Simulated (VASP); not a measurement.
# B48N47 (a cell with a defect) in VASP: notebook

Runs on B48N47 (a cell with a defect). Level: HSE06. Tasks: single point.

Everything below comes from runs of VASP 6.6.1. Logs are shortened: lines on timing, memory, paths and dates and some standing lists are left out, and cuts for length are marked.

**1. The cell of the first run**

The cell holds a defect, 95 atoms: a = 7.623 Å, b = 8.802 Å, c = 8.407 Å, α = 90.00°, β = 90.00°, γ = 90.00°.

**2. Single point, HSE06**

Input file POSCAR:

```
B48N47
1.0
    7.6229900000      0.0000000000      0.0000000000
    0.0000000000      8.8022710000      0.0000000000
    0.0000000000      0.0000000000      8.4065820000
B N
48 47
Direct
    0.9998190000      0.1669670000      0.0003550000
    0.9975030000      0.1670510000      0.4998020000
    0.3330950000      0.1666750000      0.0016560000
    0.3303120000      0.1640260000      0.5000120000
    0.1664680000      0.4167860000      0.0017570000
    0.1615220000      0.4126790000      0.4994750000
    0.0017310000      0.6669110000      0.9992140000
    0.0062490000      0.6672300000      0.4987480000
    0.6664200000      0.1675620000      0.0018310000
    0.6627010000      0.1721980000      0.5005170000
    0.5000400000      0.4183620000      0.0044120000
    0.4702670000      0.4250990000      0.5148890000
    0.3352350000      0.6676330000      0.0012680000
    0.3669230000      0.6046700000      0.5051620000
    0.1676100000      0.9166060000      0.9992640000
    0.1709150000      0.9147280000      0.4970180000
    0.8331360000      0.4173190000      0.0010540000
    0.8270660000      0.4188750000      0.5000410000
    0.6688080000      0.6681090000      0.9989430000
    0.6662500000      0.6726660000      0.4904500000
    0.5005940000      0.9170990000      0.9990090000
    0.4972600000      0.9175960000      0.4966140000
    0.8341620000      0.9172170000      0.9987900000
    0.8340510000      0.9181720000      0.4985740000
    0.1659410000      0.0840200000      0.2506830000
    0.1665310000      0.0814100000      0.7497440000
    0.9984230000      0.3348050000      0.2509310000
    0.9986370000      0.3327940000      0.7505630000
    0.5002200000      0.0849220000      0.2508840000
    0.4992320000      0.0822210000      0.7498890000
    0.3322660000      0.3343100000      0.2536530000
    0.3318280000      0.3308590000      0.7542490000
    0.1704490000      0.5837890000      0.2513110000
    0.1694430000      0.5813730000      0.7489100000
    0.0017890000      0.8343730000      0.2492010000
    0.0013860000      0.8324730000      0.7481580000
    0.8328240000      0.0856140000      0.2503500000
    0.8326200000      0.0827930000      0.7495370000
    0.6640010000      0.3379080000      0.2549760000
    0.6650230000      0.3316620000      0.7528620000
    0.5056830000      0.5940200000      0.2516710000
    0.5010580000      0.5797180000      0.7538370000
    0.3344150000      0.8372470000      0.2538610000
    0.3351270000      0.8296080000      0.7449540000
    0.8355090000      0.5853860000      0.2490150000
    0.8336410000      0.5829700000      0.7471780000
    0.6683910000      0.8367160000      0.2480420000
    0.6659910000      0.8325030000      0.7467100000
    0.9995300000      0.1683210000      0.1872680000
    0.9990690000      0.1658180000      0.6875920000
    0.3333730000      0.1677840000      0.1880050000
    0.3320420000      0.1647580000      0.6885660000
    0.1664270000      0.4172900000      0.1880310000
    0.1648860000      0.4143850000      0.6884740000
    0.0026840000      0.6675500000      0.1865750000
    0.0023060000      0.6657700000      0.6858000000
    0.6661470000      0.1695710000      0.1888460000
    0.6660360000      0.1663040000      0.6881790000
    0.4994430000      0.4219670000      0.1943510000
    0.4981070000      0.4111980000      0.6972050000
    0.3362630000      0.6691440000      0.1891990000
    0.3393320000      0.6597480000      0.6864960000
    0.1669120000      0.9182400000      0.1855430000
    0.1678090000      0.9146740000      0.6859610000
    0.8328160000      0.4188430000      0.1878660000
    0.8315730000      0.4163570000      0.6879460000
    0.6706100000      0.6705250000      0.1848380000
    0.6651390000      0.6648580000      0.6822530000
    0.5019690000      0.9188970000      0.1851810000
    0.5002520000      0.9160580000      0.6855630000
    0.8347920000      0.9188820000      0.1859840000
    0.8337900000      0.9160030000      0.6858580000
    0.1627000000      0.0833860000      0.4373440000
    0.1664380000      0.0833200000      0.9373100000
    0.9936260000      0.3333040000      0.4377520000
    0.9993700000      0.3335220000      0.9380700000
    0.5003790000      0.0865770000      0.4375260000
    0.4999270000      0.0838740000      0.9374960000
    0.3243540000      0.3259550000      0.4395180000
    0.3325840000      0.3332190000      0.9411430000
    0.1724850000      0.5779380000      0.4359890000
    0.1682750000      0.5832310000      0.9375650000
    0.0014440000      0.8333570000      0.4357430000
    0.0007380000      0.8333960000      0.9359600000
    0.8312570000      0.0858680000      0.4372030000
    0.8330350000      0.0837820000      0.9372560000
    0.6582610000      0.3419400000      0.4401890000
    0.6665840000      0.3336830000      0.9406340000
    0.5022340000      0.5837660000      0.9400490000
    0.3355310000      0.8445010000      0.4316600000
    0.3343270000      0.8328520000      0.9356040000
    0.8328740000      0.5852040000      0.4351960000
    0.8342800000      0.5838980000      0.9357510000
    0.6680580000      0.8370000000      0.4344590000
    0.6674610000      0.8337470000      0.9347880000
```

Input file INCAR.step1:

```
PREC = Accurate
ENCUT = 520
EDIFF = 1E-5
ISMEAR = -1
SIGMA = 0.05
LREAL = Auto
LASPH = True
NELM = 120
ALGO = Normal
ISIF = 2
LWAVE = True
LCHARG = False
NBANDS = 242
GGA = PE
NELECT = 380.0
ISYM = -1
GGA_COMPAT = False
```

Input file INCAR.step2:

```
PREC = Accurate
ENCUT = 520
EDIFF = 1E-6
ISMEAR = -1
SIGMA = 0.05
LREAL = Auto
LASPH = True
NELM = 120
ALGO = Normal
ISIF = 2
LWAVE = False
LCHARG = False
GGA = PE
LHFCALC = True
HFSCREEN = 0.2079
PRECFOCK = Fast
NBANDS = 242
ISTART = 1
NELECT = 380.0
ISYM = -1
GGA_COMPAT = False
```

Input file KPOINTS:

```
explicit points
1
Reciprocal
  0.25000000   0.25000000   0.25000000 1
```

Potentials or basis: VASP PAW PBE potentials, release 64 (B, N).

Command:

```console
cat potpaw_PBE.64/B/POTCAR potpaw_PBE.64/N/POTCAR > POTCAR
cp INCAR.step1 INCAR
mpirun -np 1 vasp_std > vasp.out
cp INCAR.step2 INCAR
mpirun -np 1 vasp_std > vasp.out
```

OUTCAR:

```text
PREC = Accurate
   ENCUT = 520
   EDIFF = 1E-6
   ISMEAR = -1
   LREAL = Auto
   LASPH = True
   NELM = 120
   ISIF = 2
   GGA = PE
   LHFCALC = True
   HFSCREEN = 0.2079
   PRECFOCK = Fast
   ISTART = 1
   NELECT = 380.0
   ISYM = -1

 ion  position               nearest neighbor table
   1  1.000  0.167  0.000-  76 1.56  86 1.56  74 1.56  49 1.57
   2  0.998  0.167  0.500-  85 1.55  73 1.55  75 1.55  50 1.58
   3  0.333  0.167  0.002-  80 1.55  78 1.56  74 1.56  51 1.57
   4  0.330  0.164  0.500-  79 1.51  73 1.55  77 1.56  52 1.59
   5  0.166  0.417  0.002-  80 1.55  82 1.56  76 1.56  53 1.57
   6  0.162  0.413  0.499-  79 1.54  75 1.55  81 1.55  54 1.59
   7  0.002  0.667  0.999-  82 1.56  84 1.56  93 1.56  55 1.58
   8  0.006  0.667  0.499-  83 1.56  56 1.57  81 1.58  92 1.60
   9  0.666  0.168  0.002-  88 1.55  78 1.56  86 1.57  57 1.57
  10  0.663  0.172  0.501-  77 1.54  87 1.58  58 1.58  85 1.58
  11  0.500  0.418  0.004-  89 1.55  88 1.57  80 1.57  59 1.60
  12  0.470  0.425  0.515-  79 1.55  60 1.55  87 1.73  14 1.77
  13  0.335  0.668  0.001-  91 1.56  89 1.56  82 1.57  61 1.58
  14  0.367  0.605  0.505-  81 1.61  62 1.61  12 1.77
  15  0.168  0.917  0.999-  74 1.56  84 1.56  91 1.56  63 1.57
  16  0.171  0.915  0.497-  90 1.50  83 1.56  73 1.57  64 1.59
  17  0.833  0.417  0.001-  88 1.55  76 1.56  93 1.57  65 1.57
[... 70 lines left out ...]
  88  0.667  0.334  0.941-   9 1.55  17 1.55  11 1.57  40 1.58
  89  0.502  0.584  0.940-  19 1.55  11 1.55  13 1.56  42 1.57
  90  0.336  0.845  0.432-  22 1.49  43 1.50  16 1.50
  91  0.334  0.833  0.936-  13 1.56  21 1.56  15 1.56  44 1.60
  92  0.833  0.585  0.435-  20 1.56  18 1.56  45 1.57   8 1.60
  93  0.834  0.584  0.936-  19 1.56   7 1.56  17 1.57  46 1.59
  94  0.668  0.837  0.434-  20 1.52  24 1.55  47 1.57  22 1.57
  95  0.667  0.834  0.935-  19 1.55  23 1.56  21 1.56  48 1.58

IMPORTANT INFORMATION: All symmetrisations will be switched off!
NOSYMM: (Re-)initialisation of all symmetry stuff for point group C_1.

----------------------------------------------------------------------------------------

                                     Primitive cell

  volume of cell :     564.0785

  direct lattice vectors                    reciprocal lattice vectors
     7.622990000  0.000000000  0.000000000     0.131182121  0.000000000  0.000000000
     0.000000000  8.802271000  0.000000000     0.000000000  0.113607045  0.000000000
     0.000000000  0.000000000  8.406582000     0.000000000  0.000000000  0.118954410

  length of vectors
     7.622990000  8.802271000  8.406582000     0.131182121  0.113607045  0.118954410

  position of ions in fractional coordinates (direct lattice)
     0.999819000  0.166967000  0.000355000
     0.997503000  0.167051000  0.499802000
     0.333095000  0.166675000  0.001656000
     0.330312000  0.164026000  0.500012000
     0.166468000  0.416786000  0.001757000
     0.161522000  0.412679000  0.499475000
[... 87 lines left out ...]
     0.668058000  0.837000000  0.434459000
     0.667461000  0.833747000  0.934788000

  ion indices of the primitive-cell ions
   primitive index   ion index
                 1           1
                 2           2
                 3           3
                 4           4
[... 111 lines left out ...]
 SYSTEM =  unknown system
   PREC   = accura    normal or accurate (medium, high low for compatibility)
   ISTART =      1    job   : 0-new  1-cont  2-samecut
   ICHARG =      0    charge: 1-file 2-atom 10-const
   ISPIN  =      1    spin polarized calculation?
   LNONCOLLINEAR =      F non collinear calculations
   LSORBIT =      F    spin-orbit coupling
   LASPH  =      T    aspherical Exc in radial PAW
   ENCUT  =  520.0 eV  38.22 Ry    6.18 a.u.  14.17 16.37 15.63*2*pi/ulx,y,z
   NELM   =    120;   NELMIN=  2; NELMDL=  0     # of ELM steps
   EDIFF  = 0.1E-05   stopping-criterion for ELM
   LREAL  =      T    real-space projection
   EDIFFG = 0.1E-04   stopping-criterion for IOM
   NSW    =      0    number of steps for IOM
   IBRION =     -1    ionic relax: 0-MD 1-quasi-New 2-CG
   NFREE  =      0    steps in history (QN), initial steepest desc. (CG)
   ISIF   =      2    stress and relaxation
   ISYM   =     -1    0-nonsym 1-usesym 2-fastsym
   POTIM  = 0.5000    time-step for ionic-motion
   TEBEG  =    0.0;   TEEND  =   0.0 temperature during run
   PSTRESS=    0.0 pullay stress
   NELECT =     380.0000    total number of electrons
   NUPDOWN=      -1.0000    fix difference up-down
   EMIN   =  10.00;   EMAX   =-10.00  energy-range for DOS
   EFERMI =   0.00;   METHOD = LEGACY
   ISMEAR =    -1;   SIGMA  =   0.05  broadening in eV -4-tet -1-fermi 0-gaus
   EFERMI_NEDOS =   21; number of points for ismear=-14 and -15
   IALGO  =     38    algorithm
   IMIX   =      1    mixing-type and parameters
     AMIX     =   0.40;   BMIX     =  1.00
     AMIX_MAG =   1.60;   BMIX_MAG =  1.00
  volume/ion in A,a.u.               =       5.94        40.07
  Fermi-wavevector in a.u.,A,eV,Ry     =   1.435124  2.711992 28.022311  2.059582
  Thomas-Fermi vector in A             =   2.554457
   LORBIT       =      0    0 simple, 1 ext, 2 COOP (PROOUT), +10 PAW based schemes
   GGA     = PE    functional components
   LHFCALC =     T    Hartree Fock is set to
   PRECFOCK=fast      Normal, Fast or Accurate (Low or Medium for compatibility)
   ENCUT4O =  -1.0   cutoff for four orbital integrals eV
   NKREDX  =     1    reduce k-point grid by
   NKREDY  =     1    reduce k-point grid by
   NKREDZ  =     1    reduce k-point grid by
   AEXX    =    0.2500 exact exchange contribution
   HFSCREEN=    0.2079 screening length (either q_TF or 0.3 A-1)
   HFSCREENC=   0.2079 screening length for correlation (either q_TF or 0.3 A-1)
   ENCUTFOCK=  -1.0 apply spherical cutoff to Coloumb kernel
   IVDW    =     0    specifies the selected vdW correction
   LEPSILON=     F    determine dielectric tensor
   LRPA    =     F    only Hartree local field effects (RPA)
 non-spin polarized calculation
  energy-cutoff  :      520.00
  volume of cell :      564.08
 maximum number of plane-waves:     15183
 NGX is ok and might be reduce to    56

 number of electron     380.0000000 magnetization

 Free energy of the ion-electron system (eV)
  ---------------------------------------------------
  ext. energy  EPLUGINS =         0.00000000
  ---------------------------------------------------
  free energy    TOTEN  =      -945.71491507 eV

  energy without entropy =     -945.71491507  energy(sigma->0) =     -945.71491507

 E-fermi :  10.4223     XC(G=0): -10.4728

 val. band max:        9.2160450731   @ k =   0.2500   0.2500   0.2500
 cond. band min:      12.3136429538   @ k =   0.2500   0.2500   0.2500
 fundamental gap:      3.0975978807
 Fermi energy:        10.4222670090

 k-point     1 :       0.2500    0.2500    0.2500
  band No.  band energies     occupation
      1     -15.3964      2.00000
      2     -14.6999      2.00000
      3     -14.5631      2.00000
      4     -14.4204      2.00000
      5     -13.8893      2.00000
      6     -13.7351      2.00000
[... 194 lines left out ...]
    201      15.4699      0.00000
    202      15.5381      0.00000
 [bands above 202 left out]

------------------------ aborting loop because EDIFF is reached ----------------------------------------

  FORCE on cell =-STRESS in cart. coord.  units (eV):
  Direction    XX          YY          ZZ          XY          YZ          ZX
  --------------------------------------------------------------------------------------
  -------------------------------------------------------------------------------------
  Total       -6.9385928      9.2739499     -1.4794781     11.5304988    -11.1802410     -1.7249679
  in kB      -19.7079950     26.3412141     -4.2022277     32.7505908    -31.7557379     -4.8995033
  external PRESSURE =       0.8103305 kB  Pullay stress =       0.0000000 kB

 VOLUME and BASIS-vectors are now :
 -----------------------------------------------------------------------------
  energy-cutoff  :      520.00
  volume of cell :      564.08
      direct lattice vectors                 reciprocal lattice vectors
     7.622990000  0.000000000  0.000000000     0.131182121  0.000000000  0.000000000
     0.000000000  8.802271000  0.000000000     0.000000000  0.113607045  0.000000000
     0.000000000  0.000000000  8.406582000     0.000000000  0.000000000  0.118954410

 POSITION                                       TOTAL-FORCE (eV/Angst)
 -----------------------------------------------------------------------------------
      7.62161      1.46969      0.00298        -0.002325      0.003114     -0.017929
      7.60396      1.47043      4.20163        -0.000451     -0.010413     -0.030157
      2.53918      1.46712      0.01392         0.000362      0.005272     -0.016762
      2.51797      1.44380      4.20339        -0.013552      0.017024     -0.040208
      1.26898      3.66866      0.01477         0.006404     -0.001057     -0.018041
      1.23128      3.63251      4.19888        -0.008673     -0.017109     -0.044284
[... 87 lines left out ...]
      5.09260      7.36750      3.65232         0.039239      0.020825      0.023764
      5.08805      7.33887      7.85837         0.002006     -0.007507      0.029522
 -----------------------------------------------------------------------------------
    total drift:                               -0.004928      0.000645      0.047394

  FREE ENERGIE OF THE ION-ELECTRON SYSTEM (eV)
  ---------------------------------------------------
  free  energy   TOTEN  =      -945.7149150689 eV

  energy  without entropy=     -945.7149150688  energy(sigma->0) =     -945.71491507
```

It took 38 min on 1 thread of AMD EPYC 7R43 (Zen 3), shared host; peak memory 0.83 GiB.

What came out:

| Quantity | Value |
| --- | --- |
| Free energy | -945.7149 eV |
| Largest force | 0.244 eV/Å |

Forces on the atoms (eV/Å):
```
B   -0.002  0.003 -0.018
B    0.000 -0.010 -0.030
B    0.000  0.005 -0.017
B   -0.014  0.017 -0.040
B    0.006 -0.001 -0.018
B   -0.009 -0.017 -0.044
B    0.002  0.005 -0.018
B   -0.007  0.008 -0.009
B   -0.003  0.007 -0.019
B   -0.013 -0.017 -0.024
B    0.002  0.008 -0.022
B   -0.154 -0.047  0.076
B    0.004  0.004 -0.016
B    0.000 -0.234  0.071
B   -0.003  0.004 -0.012
B    0.047  0.017 -0.055
B   -0.005 -0.003 -0.020
B   -0.014 -0.002 -0.017
B   -0.005  0.002 -0.016
B    0.050  0.094 -0.075
B   -0.001  0.005 -0.013
B   -0.056 -0.002 -0.057
B   -0.002  0.005 -0.018
B   -0.015 -0.005 -0.026
B    0.000 -0.003 -0.011
B    0.010  0.004 -0.023
B   -0.003 -0.005 -0.020
B    0.003  0.001 -0.025
B    0.002  0.007 -0.013
B   -0.001  0.001 -0.025
B   -0.013 -0.013 -0.015
B    0.007  0.003 -0.018
B    0.006 -0.009 -0.011
B   -0.003 -0.007 -0.022
B    0.013  0.005 -0.012
B    0.009  0.000 -0.022
B    0.004  0.004 -0.014
B    0.002  0.005 -0.024
B   -0.012  0.011 -0.018
B   -0.011  0.009 -0.028
B    0.025  0.079 -0.073
B   -0.020  0.001 -0.037
B    0.014  0.007  0.031
B    0.010  0.021 -0.026
B   -0.008 -0.009 -0.004
B   -0.003 -0.003 -0.024
B   -0.010  0.003 -0.002
B   -0.002  0.006 -0.024
N   -0.005  0.000  0.017
N   -0.006  0.006  0.023
N    0.003  0.000  0.015
N   -0.001 -0.004  0.032
N    0.004  0.003  0.019
N    0.006  0.006  0.025
N   -0.012  0.003  0.022
N    0.001 -0.001  0.017
N   -0.002 -0.010  0.013
N    0.001  0.009  0.027
N    0.005 -0.024  0.014
N    0.010  0.010  0.028
N   -0.019  0.003 -0.001
N    0.042 -0.011  0.037
N   -0.009  0.002  0.010
N   -0.004 -0.004  0.027
N    0.003  0.001  0.019
N    0.002  0.005  0.020
N   -0.001 -0.002  0.016
N   -0.009 -0.011  0.046
N   -0.002  0.003  0.013
N    0.002 -0.001  0.031
N   -0.010 -0.005  0.018
N   -0.001  0.004  0.023
N    0.006  0.018  0.020
N    0.002 -0.005  0.021
N    0.035  0.009  0.019
N    0.002 -0.002  0.018
N    0.004  0.007  0.021
N    0.003 -0.006  0.020
N   -0.001  0.004  0.036
N   -0.006 -0.007  0.010
N    0.001 -0.053  0.002
N   -0.003 -0.002  0.014
N    0.009 -0.002  0.015
N    0.002 -0.005  0.021
N    0.020 -0.002  0.016
N    0.004 -0.006  0.021
N    0.058 -0.025  0.010
N    0.002 -0.005  0.015
N   -0.004 -0.009  0.011
N   -0.014  0.147 -0.023
N    0.000 -0.012  0.024
N    0.018 -0.003  0.011
N    0.000  0.000  0.027
N    0.039  0.021  0.024
N    0.002 -0.008  0.030
```

Levels at points of the mesh, in eV from the Fermi level:
```
           k point  band 186  band 187  band 188  band 189  band 190  band 191  band 192  band 193  band 194  band 195
(0.25, 0.25, 0.25)     -4.85     -4.66     -4.39     -3.89     -1.21      1.89      3.02      3.70      3.91      4.27
```

Caveat: the cell carries a net charge on a neutralising background, which shifts energy and pressure; the cell is charged against a uniform background, so pressure and absolute levels hang on convention; the PAW data sets were made with another functional, which shifts forces and pressure a little.

(Part 1 of 2 ends here.)
